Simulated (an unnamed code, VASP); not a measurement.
# One calculation of Tl16HCl15, two programs

INCAR

```
PREC = Accurate ; ENCUT = 520
EDIFF = 1E-6 ; ISMEAR = -1
SIGMA = 0.01 ; LREAL = Auto
LASPH = True ; NELM = 80
ALGO = Normal ; ISIF = 2
LWAVE = False ; LCHARG = False
GGA = PE ; IBRION = 2
NSW = 60 ; EDIFFG = -0.03
LUSENCCL = False
```

The input KPOINTS:

```
Automatic mesh
0
Gamma
  2 2 2
```

The input POSCAR:

```
Tl16HCl15
1.0
    0.0000000000      7.6680000000      7.6680000000
    7.6680000000      0.0000000000      7.6680000000
    7.6680000000      7.6680000000      0.0000000000
Tl H Cl
16 1 15
Direct
    0.0000000000      0.0000000000      0.0000000000
    0.5000000000      0.0000000000      0.0000000000
    0.0000000000      0.5000000000      0.0000000000
    0.0000000000      0.0000000000      0.5000000000
    0.2500000000      0.2500000000      0.2500000000
    0.5000000000      0.5000000000      0.0000000000
    0.5000000000      0.0000000000      0.5000000000
    0.7500000000      0.2500000000      0.2500000000
    0.0000000000      0.5000000000      0.5000000000
    0.2500000000      0.7500000000      0.2500000000
    0.2500000000      0.2500000000      0.7500000000
    0.5000000000      0.5000000000      0.5000000000
    0.7500000000      0.7500000000      0.2500000000
    0.7500000000      0.2500000000      0.7500000000
    0.2500000000      0.7500000000      0.7500000000
    0.7500000000      0.7500000000      0.7500000000
    0.1250000000      0.1250000000      0.1250000000
    0.6250000000      0.1250000000      0.1250000000
    0.1250000000      0.6250000000      0.1250000000
    0.1250000000      0.1250000000      0.6250000000
    0.3750000000      0.3750000000      0.3750000000
    0.6250000000      0.6250000000      0.1250000000
    0.6250000000      0.1250000000      0.6250000000
    0.8750000000      0.3750000000      0.3750000000
    0.1250000000      0.6250000000      0.6250000000
    0.3750000000      0.8750000000      0.3750000000
    0.3750000000      0.3750000000      0.8750000000
    0.6250000000      0.6250000000      0.6250000000
    0.8750000000      0.8750000000      0.3750000000
    0.8750000000      0.3750000000      0.8750000000
    0.3750000000      0.8750000000      0.8750000000
    0.8750000000      0.8750000000      0.8750000000
```

Input for the unnamed code:

```yaml
crystal:
  lattice:
    - [0.0, 7.668, 7.668]
    - [7.668, 0.0, 7.668]
    - [7.668, 7.668, 0.0]
  atoms:
    - { symbol: Tl, position: [0.0, 0.0, 0.0] }
    - { symbol: Tl, position: [0.5, 0.0, 0.0] }
    - { symbol: Tl, position: [0.0, 0.5, 0.0] }
    - { symbol: Tl, position: [0.0, 0.0, 0.5] }
    - { symbol: Tl, position: [0.25, 0.25, 0.25] }
    - { symbol: Tl, position: [0.5, 0.5, 0.0] }
    - { symbol: Tl, position: [0.5, 0.0, 0.5] }
    - { symbol: Tl, position: [0.75, 0.25, 0.25] }
    - { symbol: Tl, position: [0.0, 0.5, 0.5] }
    - { symbol: Tl, position: [0.25, 0.75, 0.25] }
    - { symbol: Tl, position: [0.25, 0.25, 0.75] }
    - { symbol: Tl, position: [0.5, 0.5, 0.5] }
    - { symbol: Tl, position: [0.75, 0.75, 0.25] }
    - { symbol: Tl, position: [0.75, 0.25, 0.75] }
    - { symbol: Tl, position: [0.25, 0.75, 0.75] }
    - { symbol: Tl, position: [0.75, 0.75, 0.75] }
    - { symbol: H, position: [0.125, 0.125, 0.125] }
    - { symbol: Cl, position: [0.625, 0.125, 0.125] }
    - { symbol: Cl, position: [0.125, 0.625, 0.125] }
    - { symbol: Cl, position: [0.125, 0.125, 0.625] }
    - { symbol: Cl, position: [0.375, 0.375, 0.375] }
    - { symbol: Cl, position: [0.625, 0.625, 0.125] }
    - { symbol: Cl, position: [0.625, 0.125, 0.625] }
    - { symbol: Cl, position: [0.875, 0.375, 0.375] }
    - { symbol: Cl, position: [0.125, 0.625, 0.625] }
    - { symbol: Cl, position: [0.375, 0.875, 0.375] }
    - { symbol: Cl, position: [0.375, 0.375, 0.875] }
    - { symbol: Cl, position: [0.625, 0.625, 0.625] }
    - { symbol: Cl, position: [0.875, 0.875, 0.375] }
    - { symbol: Cl, position: [0.875, 0.375, 0.875] }
    - { symbol: Cl, position: [0.375, 0.875, 0.875] }
    - { symbol: Cl, position: [0.875, 0.875, 0.875] }
kpoints:
  mp_grid: { grid: [2, 2, 2] }
scf:
  occupations: { method: fermi_dirac, width: 0.01 }
hamiltonian:
  xc: pbe
  pseudopotentials: { kind: paw }
output:
  forces: true
  stress: true
  populations: true
  efg:
    quadrupole_moments_barn: { H: 0.00285783, Cl: -0.08112 }
    contact_densities: true
  write_density: true
  write_potential: true
  elf: true
  volumetric_format: npy
relax:
  f_tol: 0.03
  max_steps: 40
```

Alike in both runs: task relaxation of the atoms; functional PBE; k mesh 2 × 2 × 2; occupations fermi-dirac, width 0.01 eV; no spin polarisation.

```csv
,VASP,unnamed code
version,VASP 6.6.1,unnamed code
potentials or method,"VASP PAW PBE potentials, release 64 (Tl_d, H, Cl)","plane-wave PAW, scalar-relativistic"
plane-wave cutoff (eV),520,420
valence electrons in the cell,314,314
```

|  | VASP | unnamed code | unnamed code less VASP |
| --- | --- | --- | --- |
| gap on the k mesh at the Fermi level, each at its own relaxed structure (eV) | 1.67 | 1.67 | +0.003 |

The unnamed code's warnings: stress scf threshold loose.

Spin-orbit coupling is off throughout.

Run times:

|  | unnamed code | VASP |
| --- | --- | --- |
| wall time | 40 s | not given |
| run on | 1 thread | 1 MPI rank |
| processor | AMD EPYC 9R45 (Zen 5) | Intel Xeon 8481C |
| GPUs | none | 1 NVIDIA H100 GPU |
| launch command | `dft run input.yaml --threads 1 --pin off --max-ram 3072MiB --backend cpu --events-out ev --progress --plain --runs-dir out` | `mpirun -np 1 vasp_std > vasp.out` |

Each run was timed once on a host shared with other jobs, which can slow it. The unnamed code's time covers its whole relaxation, of 3 steps. The unnamed code was a development build.
